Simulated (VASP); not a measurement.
Here is a VASP 6.6.1 calculation.

The input INCAR:

```
  ALGO = Normal
  EDIFF = 1E-6
  EDIFFG = -0.01
  ENCUT = 600
  GGA = PE
  IBRION = 2
  ISIF = 3
  ISMEAR = 0
  LASPH = T
  LCHARG = F
  LREAL = F
  LWAVE = F
  NELM = 60
  NSW = 100
  PREC = Accurate
  SIGMA = 0.1
```

The input KPOINTS:

```
k-points
0
Gamma
  18 18 18
```

Contents of POSCAR:

```
MgF
1.0
    0.0000000000      2.5377447347      2.5377447347
    2.5377447347      0.0000000000      2.5377447347
    2.5377447347      2.5377447347      0.0000000000
Mg F
1 1
Direct
    0.0000000000      0.0000000000      0.0000000000
    0.7500000000      0.7500000000      0.7500000000
```

Potentials or basis: VASP PAW PBE potentials, release 64 (Mg, F).

The run is started by

```sh
$ cat potpaw_PBE.64/Mg/POTCAR potpaw_PBE.64/F/POTCAR > POTCAR
$ mpirun -np 1 vasp_std > vasp.out
```

Question: Predict the relaxed volume.

Answer: 15.99 Å³/atom.

Question: What does it give for the space group after relaxing (to 0.1 Å)?

Answer: F-43m (No. 216).

Question: Estimate the relaxed cell.

Answer: a = 3.563 Å, b = 3.563 Å, c = 3.563 Å, α = 60.00°, β = 60.00°, γ = 60.00°.

Final structure:
```
Mg F
1.0
     0.00000    2.51927    2.51927
     2.51927    0.00000    2.51927
     2.51927    2.51927    0.00000
Mg F
1 1
Direct
  0.00000 0.00000 0.00000
  0.75000 0.75000 0.75000
```

Caveat: an odd number of electrons without spin polarisation forces a metal; a magnetic or distorted state may lie lower.

Run time: the PBE cell relaxation behind this (2 atoms in its input) took 67 s (wall time) on one MPI rank of Intel Xeon Platinum 8488C (Sapphire Rapids). The host was shared with other jobs, which can slow a run.
